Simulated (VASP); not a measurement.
# In3SbAs2 (I-4m2) in VASP: further runs, part 2 of 2

VASP 6.6.1. Earlier steps stand in the parts before.

### Step 3. Single point, r2SCAN (28.82 Å³/atom)

This run uses another cell than the first one, of 28.82 Å³/atom.

Input file POSCAR:

```
In3SbAs2
1.0
   -2.1690955078      2.1690955078      9.1886320483
    2.1690955078     -2.1690955078      9.1886320483
    2.1690955078      2.1690955078     -9.1886320483
As In Sb
2 3 1
Direct
    0.1706926284      0.1706926284      0.0000000000
    0.8293073716      0.8293073716      0.0000000000
    0.7500000000      0.2500000000      0.5000000000
    0.4088772157      0.9088772157      0.5000000000
    0.0911227843      0.5911227843      0.5000000000
    0.5000000000      0.5000000000      0.0000000000
```

Input file INCAR.step1:

```
SYSTEM = In3SbAs2
ALGO = Normal ; EDIFF = 1E-4
ENCUT = 520 ; GGA = PE
ISMEAR = -1 ; LASPH = .TRUE.
LCHARG = .FALSE. ; LREAL = .FALSE.
LWAVE = .TRUE. ; NBANDS = 36
NELM = 60 ; PREC = Accurate
SIGMA = 0.02
```

Input file INCAR.step2:

```
SYSTEM = In3SbAs2
ALGO = Normal ; EDIFF = 1E-6
ENCUT = 520 ; ISIF = 2
ISMEAR = -1 ; ISTART = 1
LASPH = .TRUE. ; LCHARG = .FALSE.
LMIXTAU = .TRUE. ; LREAL = .FALSE.
LWAVE = .FALSE. ; METAGGA = R2SCAN
NBANDS = 36 ; NELM = 60
PREC = Accurate ; SIGMA = 0.02
```

Input file KPOINTS:

```
k-points
0
G
  6 6 6
  0 0 0
```

Potentials or basis: VASP PAW PBE potentials, release 64 (As, In_d, Sb).

Run with:

```console
cat potpaw_PBE.64/As/POTCAR potpaw_PBE.64/In_d/POTCAR potpaw_PBE.64/Sb/POTCAR > POTCAR
cp INCAR.step1 INCAR
mpirun -np 1 vasp_std > vasp.out
cp INCAR.step2 INCAR
mpirun -np 1 vasp_std > vasp.out
```

OUTCAR:

```text
SYSTEM = In3SbAs2
   EDIFF = 1E-6
   ENCUT = 520
   ISIF = 2
   ISMEAR = -1
   ISTART = 1
   LASPH = .TRUE.
   LREAL = .FALSE.
   METAGGA = R2SCAN
   NELM = 60
   PREC = Accurate

 ion  position               nearest neighbor table
   1  0.171  0.171  0.000-   3 2.61   3 2.61   5 2.62   5 2.62
   2  0.829  0.829  0.000-   3 2.61   3 2.61   4 2.62   4 2.62
   3  0.750  0.250  0.500-   2 2.61   1 2.61   2 2.61   1 2.61
   4  0.409  0.909  0.500-   2 2.62   2 2.62   6 2.74   6 2.74
   5  0.091  0.591  0.500-   1 2.62   1 2.62   6 2.74   6 2.74
   6  0.500  0.500  0.000-   5 2.74   4 2.74   5 2.74   4 2.74

  LATTYP: Found a body centered tetragonal cell.
 ALAT       =     4.3381910156
 C/A-ratio  =     4.2361583505

  Lattice vectors:

 A1 = (  -2.1690955078,   2.1690955078,   9.1886320483)
 A2 = (   2.1690955078,  -2.1690955078,   9.1886320483)
 A3 = (   2.1690955078,   2.1690955078,  -9.1886320483)

Analysis of symmetry for initial positions (statically):
=====================================================================
 Subroutine PRICEL returns:
 Original cell was already a primitive cell.

 Routine SETGRP: Setting up the symmetry group for a
 body centered tetragonal supercell.

 Subroutine GETGRP returns: Found  8 space group operations
 (whereof  8 operations were pure point group operations)
 out of a pool of 16 trial point group operations.

The static configuration has the point symmetry D_2d.

Analysis of symmetry for dynamics (positions and initial velocities):
=====================================================================
 Subroutine PRICEL returns:
 Original cell was already a primitive cell.

 Routine SETGRP: Setting up the symmetry group for a
 body centered tetragonal supercell.

 Subroutine GETGRP returns: Found  8 space group operations
 (whereof  8 operations were pure point group operations)
 out of a pool of 16 trial point group operations.

[... 127 lines left out ...]
     AMIX     =   0.40;   BMIX     =  1.00
     AMIX_MAG =   1.60;   BMIX_MAG =  1.00
  volume/ion in A,a.u.               =      28.82       194.50
  Fermi-wavevector in a.u.,A,eV,Ry     =   1.110666  2.098854 16.783851  1.233578
  Thomas-Fermi vector in A             =   2.247220
   LORBIT       =      0    0 simple, 1 ext, 2 COOP (PROOUT), +10 PAW based schemes
   METAGGA = R2SCAN    functional components
   LHFCALC =     F    Hartree Fock is set to
   AEXX    =    0.0000 exact exchange contribution
   IVDW    =     0    specifies the selected vdW correction
   LEPSILON=     F    determine dielectric tensor
   LRPA    =     F    only Hartree local field effects (RPA)
 non-spin polarized calculation
  energy-cutoff  :      520.00
  volume of cell :      172.93
 maximum number of plane-waves:      4692
   NGX = 35   NGY = 35   NGZ = 35

 number of electron      53.9999998 magnetization

 Free energy of the ion-electron system (eV)
  ---------------------------------------------------
  ext. energy  EPLUGINS =         0.00000000
  ---------------------------------------------------
  free energy    TOTEN  =      -124.62893769 eV

  energy without entropy =     -124.62891338  energy(sigma->0) =     -124.62892554

 E-fermi :   5.0387     XC(G=0):  -9.6524

 val. band max:        4.9346725971   @ k =   0.0000   0.0000   0.0000
 cond. band min:       5.1284117489   @ k =   0.0000   0.0000   0.0000
 fundamental gap:      0.1937391518
 Fermi energy:         5.0386877327

 k-point     1 :       0.0000    0.0000    0.0000
  band No.  band energies     occupation
      1     -10.3468      2.00000
      2     -10.2550      2.00000
      3     -10.1758      2.00000
      4     -10.1758      2.00000
      5     -10.1572      2.00000
      6     -10.1048      2.00000
[... 925 lines left out ...]
     35       9.4749      0.00000
     36      10.4416      0.00000

 [... further k-points ...]

------------------------ aborting loop because EDIFF is reached ----------------------------------------

  FORCE on cell =-STRESS in cart. coord.  units (eV):
  Direction    XX          YY          ZZ          XY          YZ          ZX
  --------------------------------------------------------------------------------------
  -------------------------------------------------------------------------------------
  Total        4.0534023      4.0534023      3.9315413      0.0000000      0.0000000     -0.0000000
  in kB       37.5545091     37.5545091     36.4254747      0.0000000      0.0000000     -0.0000000
  external PRESSURE =      37.1781643 kB  Pullay stress =       0.0000000 kB

 VOLUME and BASIS-vectors are now :
 -----------------------------------------------------------------------------
  energy-cutoff  :      520.00
  volume of cell :      172.93
      direct lattice vectors                 reciprocal lattice vectors
    -2.169095508  2.169095508  9.188632048     0.000000000  0.230510827  0.054415064
     2.169095508 -2.169095508  9.188632048     0.230510827  0.000000000  0.054415064
     2.169095508  2.169095508 -9.188632048     0.230510827  0.230510827  0.000000000

 POSITION                                       TOTAL-FORCE (eV/Angst)
 -----------------------------------------------------------------------------------
      0.00000      0.00000      3.13686         0.000000     -0.000000     -0.001028
      0.00000      0.00000     15.24040         0.000000     -0.000000      0.001028
      0.00000      2.16910      4.59432         0.000000     -0.000000     -0.000000
      2.16910      0.00000      7.51404        -0.000000      0.000000     -0.036660
      2.16910      0.00000      1.67459        -0.000000      0.000000      0.036660
      0.00000      0.00000      9.18863         0.000000     -0.000000     -0.000000
 -----------------------------------------------------------------------------------
    total drift:                               -0.000005      0.000005     -0.000000

  FREE ENERGIE OF THE ION-ELECTRON SYSTEM (eV)
  ---------------------------------------------------
  free  energy   TOTEN  =      -124.6289376940 eV

  energy  without entropy=     -124.6289133795  energy(sigma->0) =     -124.62892554
```

OSZICAR.step1:

```text
N       E                     dE             d eps       ncg     rms          rms(c)
DAV:   1     0.496330301174E+03    0.49633E+03   -0.24191E+04  2160   0.165E+03
DAV:   2     0.348640896091E+02   -0.46147E+03   -0.45001E+03  2168   0.415E+02
DAV:   3    -0.199067285294E+02   -0.54771E+02   -0.53848E+02  2604   0.162E+02
DAV:   4    -0.225661672270E+02   -0.26594E+01   -0.26496E+01  2640   0.367E+01
DAV:   5    -0.226697262075E+02   -0.10356E+00   -0.10353E+00  3000   0.707E+00    0.837E+00
DAV:   6    -0.220353151059E+02    0.63441E+00   -0.10625E+00  2928   0.118E+01    0.467E+00
DAV:   7    -0.219839242673E+02    0.51391E-01   -0.68412E-01  3328   0.480E+00    0.106E+00
DAV:   8    -0.219793498643E+02    0.45744E-02   -0.84945E-02  3260   0.293E+00    0.587E-01
DAV:   9    -0.219806072002E+02   -0.12573E-02   -0.85014E-03  2860   0.648E-01    0.361E-01
DAV:  10    -0.219814008957E+02   -0.79370E-03   -0.17400E-03  2892   0.333E-01    0.143E-01
DAV:  11    -0.219817275462E+02   -0.32665E-03   -0.52674E-04  2168   0.130E-01    0.224E-02
DAV:  12    -0.219817401234E+02   -0.12577E-04   -0.35227E-05  1544   0.589E-02
   1 F= -.21981740E+02 E0= -.21981590E+02  d E =-.299510E-03
```

It took 27 min on 1 thread of Intel Xeon 6975P-C (Granite Rapids), shared host; peak memory 0.93 GiB.

What came out:

| Item | Value |
| --- | --- |
| Free energy | -124.6289 eV |
| Pressure | 3.7 GPa |
| Largest force | 0.037 eV/Å |
| Band gap on the k mesh | 0.19 eV |

Forces on the atoms (eV/Å):
```
As   0.000  0.000 -0.001
As   0.000  0.000  0.001
In   0.000  0.000  0.000
In   0.000  0.000 -0.037
In   0.000  0.000  0.037
Sb   0.000  0.000  0.000
```

Stress tensor (GPa, compression positive):
```
3.76 0.00 0.00
0.00 3.76 0.00
0.00 0.00 3.64
```

Levels at points of the mesh, in eV from the valence-band top:
```tsv
k point	band 23	band 24	band 25	band 26	band 27	band 28	band 29	band 30	band 31	band 32
(0.00, 0.00, 0.00)	-1.93	-1.93	-0.11	0.00	0.00	0.19	1.74	1.82	2.61	2.85
(0.50, 0.00, 0.00)	-2.57	-1.51	-1.48	-1.16	-0.57	1.04	2.17	2.77	4.19	4.60
(0.50, 0.50, 0.00)	-3.05	-3.02	-3.01	-2.55	-2.52	1.59	1.97	3.12	3.24	3.25
(0.50, 0.50, 0.50)	-2.40	-1.26	-1.26	-0.63	-0.63	1.54	1.88	2.38	2.42	2.85
```

Caveat: the cell stands under pressure; semilocal functionals underestimate gaps, and a narrow one can read as zero; the PAW data sets were made with another functional, which shifts forces and pressure a little; spin-orbit coupling is left out, which moves the levels of the heavy elements.

### Step 4. Single point, r2SCAN (29.74 Å³/atom)

This run uses another cell than the first one, of 29.74 Å³/atom.

POSCAR, as its differences from that of step 3:

```diff
@@ -2,5 +2,5 @@
 1.0
-   -2.1690955078      2.1690955078      9.1886320483
-    2.1690955078     -2.1690955078      9.1886320483
-    2.1690955078      2.1690955078     -9.1886320483
+   -2.1919297701      2.1919297701      9.2853615993
+    2.1919297701     -2.1919297701      9.2853615993
+    2.1919297701      2.1919297701     -9.2853615993
 As In Sb
```

Input file INCAR.step1:

```
SYSTEM = In3SbAs2
PREC = Accurate
ENCUT = 520
ISMEAR = -1
SIGMA = 0.02
LREAL = .False.
LASPH = .True.
NELM = 100
NBANDS = 36
GGA = PE
ALGO = Normal
EDIFF = 1E-4
LWAVE = .True.
LCHARG = .False.
```

Input file INCAR.step2:

```
SYSTEM = In3SbAs2
PREC = Accurate
ENCUT = 520
EDIFF = 1E-7
ISMEAR = -1
SIGMA = 0.02
LREAL = .False.
LASPH = .True.
NELM = 100
ALGO = Normal
ISIF = 2
LWAVE = .False.
LCHARG = .True.
METAGGA = R2SCAN
LMIXTAU = .True.
LELF = .True.
LVHAR = .True.
NBANDS = 36
ISTART = 1
```

Input file KPOINTS:

```
regular mesh
0
Gamma
  6 6 6
  0 0 0
```

Potentials or basis: VASP PAW PBE potentials, release 64 (As, In_d, Sb).

Run with:

```console
cat potpaw_PBE.64/As/POTCAR potpaw_PBE.64/In_d/POTCAR potpaw_PBE.64/Sb/POTCAR > POTCAR
cp INCAR.step1 INCAR
mpirun -np 1 vasp_std > vasp.out
cp INCAR.step2 INCAR
mpirun -np 1 vasp_std > vasp.out
```

OUTCAR:

```text
SYSTEM = In3SbAs2
   PREC = Accurate
   ENCUT = 520
   EDIFF = 1E-7
   ISMEAR = -1
   LREAL = .False.
   LASPH = .True.
   NELM = 100
   ISIF = 2
   METAGGA = R2SCAN
   ISTART = 1

 ion  position               nearest neighbor table
   1  0.171  0.171  0.000-   3 2.64   3 2.64   5 2.64   5 2.64
   2  0.829  0.829  0.000-   3 2.64   3 2.64   4 2.64   4 2.64
   3  0.750  0.250  0.500-   2 2.64   1 2.64   2 2.64   1 2.64
   4  0.409  0.909  0.500-   2 2.64   2 2.64   6 2.77   6 2.77
   5  0.091  0.591  0.500-   1 2.64   1 2.64   6 2.77   6 2.77
   6  0.500  0.500  0.000-   5 2.77   4 2.77   5 2.77   4 2.77

  LATTYP: Found a body centered tetragonal cell.
 ALAT       =     4.3838595402
 C/A-ratio  =     4.2361583505

  Lattice vectors:

 A1 = (  -2.1919297701,   2.1919297701,   9.2853615993)
 A2 = (   2.1919297701,  -2.1919297701,   9.2853615993)
 A3 = (   2.1919297701,   2.1919297701,  -9.2853615993)

Analysis of symmetry for initial positions (statically):
=====================================================================
 Subroutine PRICEL returns:
 Original cell was already a primitive cell.

 Routine SETGRP: Setting up the symmetry group for a
 body centered tetragonal supercell.

[... 172 lines left out ...]
  energy without entropy =     -124.72229345  energy(sigma->0) =     -124.72245740

 E-fermi :   4.6274     XC(G=0):  -9.5076

 val. band max:        4.5999201672   @ k =   0.0000   0.0000   0.0000
 cond. band min:       4.6343995586   @ k =   0.0000   0.0000   0.0000
 fundamental gap:      0.0344793913
 Fermi energy:         4.6274486711

 k-point     1 :       0.0000    0.0000    0.0000
  band No.  band energies     occupation
      1     -10.5927      2.00000
      2     -10.5072      2.00000
      3     -10.4419      2.00000
      4     -10.4419      2.00000
      5     -10.4218      2.00000
      6     -10.3758      2.00000
[... 925 lines left out ...]
     35       9.0726      0.00000
     36      10.0794      0.00000

 [... further k-points ...]
[... 5 lines left out ...]
  --------------------------------------------------------------------------------------
  -------------------------------------------------------------------------------------
  Total        1.9342817      1.9342817      1.8295161      0.0000000      0.0000000     -0.0000000
  in kB       17.3667369     17.3667369     16.4261102      0.0000000      0.0000000     -0.0000000
  external PRESSURE =      17.0531946 kB  Pullay stress =       0.0000000 kB

 VOLUME and BASIS-vectors are now :
 -----------------------------------------------------------------------------
  energy-cutoff  :      520.00
  volume of cell :      178.45
      direct lattice vectors                 reciprocal lattice vectors
    -2.191929770  2.191929770  9.285361599     0.000000000  0.228109498  0.053848199
     2.191929770 -2.191929770  9.285361599     0.228109498  0.000000000  0.053848199
     2.191929770  2.191929770 -9.285361599     0.228109498  0.228109498  0.000000000

 POSITION                                       TOTAL-FORCE (eV/Angst)
 -----------------------------------------------------------------------------------
      0.00000      0.00000      3.16989        -0.000000     -0.000000      0.000014
      0.00000      0.00000     15.40084        -0.000000     -0.000000     -0.000014
      0.00000      2.19193      4.64268        -0.000000     -0.000000      0.000000
      2.19193      0.00000      7.59315         0.000000      0.000000     -0.016648
      2.19193      0.00000      1.69222         0.000000      0.000000      0.016648
      0.00000      0.00000      9.28536        -0.000000     -0.000000     -0.000000
 -----------------------------------------------------------------------------------
    total drift:                               -0.000001      0.000001      0.000000

  FREE ENERGIE OF THE ION-ELECTRON SYSTEM (eV)
  ---------------------------------------------------
  free  energy   TOTEN  =      -124.7226213415 eV

  energy  without entropy=     -124.7222934515  energy(sigma->0) =     -124.72245740
```

Run time: 47 min. Hardware: 1 thread of Intel Xeon 6975P-C (Granite Rapids), shared host; peak memory 1.2 GiB.

What came out:

```
Free energy            : -124.7226 eV
Pressure               : 1.7 GPa
Largest force          : 0.017 eV/Å
Band gap on the k mesh : 0.03 eV
```

Forces in eV/Å, atoms in the order of the input:
```
As   0.000  0.000  0.000
As   0.000  0.000  0.000
In   0.000  0.000  0.000
In   0.000  0.000 -0.017
In   0.000  0.000  0.017
Sb   0.000  0.000  0.000
```

Caveat: semilocal functionals underestimate gaps, and a narrow one can read as zero; the PAW data sets were made with another functional, which shifts forces and pressure a little; spin-orbit coupling is left out, which moves the levels of the heavy elements.

### Step 5. Single point, PBE (29.92 Å³/atom)

This run uses another cell than the first one, of 29.92 Å³/atom.

Input file INCAR:

```
SYSTEM = In3SbAs2
  PREC = Accurate
  ENCUT = 520
  EDIFF = 1E-7
  ISMEAR = -1
  SIGMA = 0.02
  LREAL = .FALSE.
  LASPH = .TRUE.
  NELM = 100
  ALGO = Normal
  ISIF = 2
  LWAVE = .FALSE.
  LCHARG = .TRUE.
  GGA = PE
  LELF = .TRUE.
  LVHAR = .TRUE.
  NBANDS = 36
```

Input file KPOINTS:

```
Automatic mesh
0
G
  6 6 6
  0 0 0
```

Input file POSCAR:

```
In3SbAs2
1.0
   -2.1965827602      2.1965827602      9.3014921466
    2.1965827602     -2.1965827602      9.3014921466
    2.1965827602      2.1965827602     -9.3014921466
As In Sb
2 3 1
Direct
    0.1705848531      0.1705848531      0.0000000000
    0.8294151469      0.8294151469      0.0000000000
    0.7500000000      0.2500000000      0.5000000000
    0.4089956032      0.9089956032      0.5000000000
    0.0910043968      0.5910043968      0.5000000000
    0.5000000000      0.5000000000      0.0000000000
```

Run with:

```console
cat potpaw_PBE.64/As/POTCAR potpaw_PBE.64/In_d/POTCAR potpaw_PBE.64/Sb/POTCAR > POTCAR
mpirun -np 1 vasp_std > vasp.out
```

Wall time 10 min (1 thread of Intel Xeon 6975P-C (Granite Rapids), shared host); peak memory 1 GiB.

Results (log left out):

| Quantity | Value |
| --- | --- |
| Free energy | -22.1608 eV |
| Pressure | 3.2 GPa |
| Largest force | 0.023 eV/Å |
| Band gap on the k mesh | zero (filled and empty bands touch) |

Forces on the atoms (eV/Å):
```
As   0.000  0.000 -0.001
As   0.000  0.000  0.001
In   0.000  0.000  0.000
In   0.000  0.000 -0.023
In   0.000  0.000  0.023
Sb   0.000  0.000  0.000
```

Stress tensor (GPa, compression positive):
```
3.21 0.00 0.00
0.00 3.21 0.00
0.00 0.00 3.11
```

Levels at points of the mesh, in eV from the Fermi level:
| k point | band 25 | band 26 | band 27 | band 28 | band 29 | band 30 |
| --- | --- | --- | --- | --- | --- | --- |
| (0.00, 0.00, 0.00) | -0.40 | -0.09 | 0.00 | 0.00 | 1.53 | 1.57 |
| (0.50, 0.00, 0.00) | -1.35 | -1.05 | -0.54 | 0.64 | 1.76 | 2.29 |
| (0.50, 0.50, 0.00) | -2.76 | -2.33 | -2.31 | 1.40 | 1.71 | 2.85 |
| (0.50, 0.50, 0.50) | -1.15 | -0.59 | -0.59 | 1.35 | 1.63 | 1.97 |

Caveat: the cell stands under pressure; semilocal functionals underestimate gaps, and a narrow one can read as zero; spin-orbit coupling is left out, which moves the levels of the heavy elements.

### Step 6. Summary

| level | cell | gap on the mesh (eV) | pressure (GPa) | largest force (eV/Å) |
| --- | --- | --- | --- | --- |
| PBE | a = 10.207 Å, angles 154.1, 154.1, 36.9°, 6 atoms, atomic positions A | none | -2.2 | 0.04 |
| r2SCAN | a = 9.687 Å, angles 154.1, 154.1, 36.9°, 6 atoms, atomic positions B | 0.19 | 3.7 | 0.04 |
| r2SCAN | a = 9.789 Å, angles 154.1, 154.1, 36.9°, 6 atoms, atomic positions B | 0.03 | 1.7 | 0.02 |
| PBE | a = 9.807 Å, angles 154.1, 154.1, 36.9°, 6 atoms, atomic positions A | none | 3.2 | 0.02 |

Alike in all rows: task single point; potentials or basis VASP PAW PBE potentials, release 64 (As, In_d, Sb); no spin polarisation; k mesh 6 × 6 × 6; cutoff (eV) 520; smearing fermi-dirac 0.02 eV.

Caveats: semilocal functionals underestimate gaps, and a narrow one can read as zero; spin-orbit coupling is left out, which moves the levels of the heavy elements; the cell stands under pressure (at least some runs); the PAW data sets were made with another functional, which shifts forces and pressure a little (at least some runs).

Absolute energies hang on the potentials; compare differences alone.

The gap in the log of VASP goes by the Fermi energy; the results here count the filled bands.